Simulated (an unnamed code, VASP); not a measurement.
**Two plane-wave programs on In2GeS2**

```xyz
5
Lattice="-2.7300 2.7300 4.8173 2.7300 -2.7300 4.8173 2.7300 2.7300 -4.8173" Properties=species:S:1:pos:R:3 pbc="T T T"
In    0.0000    0.0000    7.7053
In    0.0000    0.0000    1.9293
Ge    0.0000    0.0000    4.8173
S     0.0000    2.7300    2.4086
S     2.7300    0.0000    2.4086
```

Alike in both runs: task single point; functional PBE; k mesh 4 × 4 × 4; occupations gaussian, width 0.1 eV; no spin polarisation.

|  | VASP | unnamed code |
| --- | --- | --- |
| version | VASP 6.6.1 | unnamed code |
| potentials or method | VASP PAW PBE potentials, release 64 (In_d, Ge_d, S) | scalar-relativistic, plane waves, PAW |
| plane-wave cutoff (eV) | 520 | 420 |
| valence electrons in the cell | 52 | 52 |

```csv
,VASP,unnamed code,unnamed code less VASP
gap on the k mesh at the Fermi level (eV),none,none,-
pressure (GPa),-2.6,-2.5,+0.04
"traceless stress, the component that is largest in VASP (GPa)",-1.73,-1.73,-0.005
rms of the force components (eV/Å),0.112,0.110,-0.0017
```

Atom by atom the forces differ by 0.002 eV/Å (rms over components). A gap of «none» marks a metal or a gap that the smearing closes. With one functional, cell and mesh, what is left measures potentials, basis and numerics.

The k mesh is coarse, so the values compare programs but aren't converged.

Cost of the runs:

|  | VASP | unnamed code |
| --- | --- | --- |
| wall time | not given | 2.2 s |
| run on | 1 core | 1 thread |
| processor | Intel Xeon Platinum 8259CL (Skylake/Cascade Lake) | Intel Xeon 6975P-C (Granite Rapids) |
| launch command | `mpirun -np 1 vasp_std > vasp.out` | `dft run input.yaml --threads 1 --pin off --max-ram 2560MiB --backend cpu --events-out ev --progress --plain --runs-dir out` |

Each run was timed once on a host shared with other jobs, which can slow it. A run may also have computed things that aren't shown. The unnamed code was a development build.
